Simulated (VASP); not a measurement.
Crystal: SnO.

```
CELL_PARAMETERS angstrom
3.81370 0.00000 0.00000
0.00000 3.81370 0.00000
0.00000 0.00000 4.88691
ATOMIC_POSITIONS crystal
Sn 0.50000 0.00000 0.76463
Sn 0.00000 0.50000 0.23537
O 0.00000 0.00000 0.00000
O 0.50000 0.50000 0.00000
```

Program: VASP 6.6.1. Alike in all runs: task single point; cell as given; smearing fermi-dirac 0.05 eV.

Order these runs on this cell by their pressure, lowest first.
A. level BLYP; potentials or basis VASP PAW PBE potentials, release 64 (Sn_d, O_h); spin off; k mesh 4 × 4 × 3; cutoff (eV) 1340
B. level PBEsol; potentials or basis VASP PAW PBE potentials, release 64 (Sn_d, O); spin non-collinear, zero start, SOC; k mesh 7 × 7 × 6; cutoff (eV) 520
C. level r2SCAN-based global hybrid with 35 % exact exchange; potentials or basis VASP PAW PBE potentials, release 64 (Sn_d, O_h); spin off; k mesh 4 × 4 × 3; cutoff (eV) 1100; grid for exact exchange (PRECFOCK) Normal; share of exact exchange 0.35
D. level revPBE+D3(BJ); potentials or basis VASP PAW PBE potentials, release 64 (Sn_d, O); spin off; k mesh 7 × 7 × 6; cutoff (eV) 520
E. level b88 exchange, pbe correlation; potentials or basis VASP PAW PBE potentials, release 64 (Sn_d, O_h); spin off; k mesh 7 × 7 × 6; cutoff (eV) 1340

C (-3.7 GPa), B (-0.3 GPa), D (1.8 GPa), E (3.5 GPa), A (8.4 GPa).

Caveats: some runs use coarse meshes; the PAW data sets were made with another functional, which shifts forces and pressure a little; the cell stands under pressure (at least some runs).

Run times: 5 timed runs behind this (inputs of 4 atoms) needed 35 s to 2.8 h of wall time each (median 6.7 min), on one MPI rank of various AMD EPYC and Intel Xeon processors. For example: revPBE+D3(BJ) single point, 35 s; BLYP single point, 2.5 min; PBEsol single point with spin-orbit coupling, 10 min. Launch command of the longest: `mpirun -np 1 vasp_std > vasp.out`. This isn't a like-for-like benchmark. The hosts were shared with other jobs.
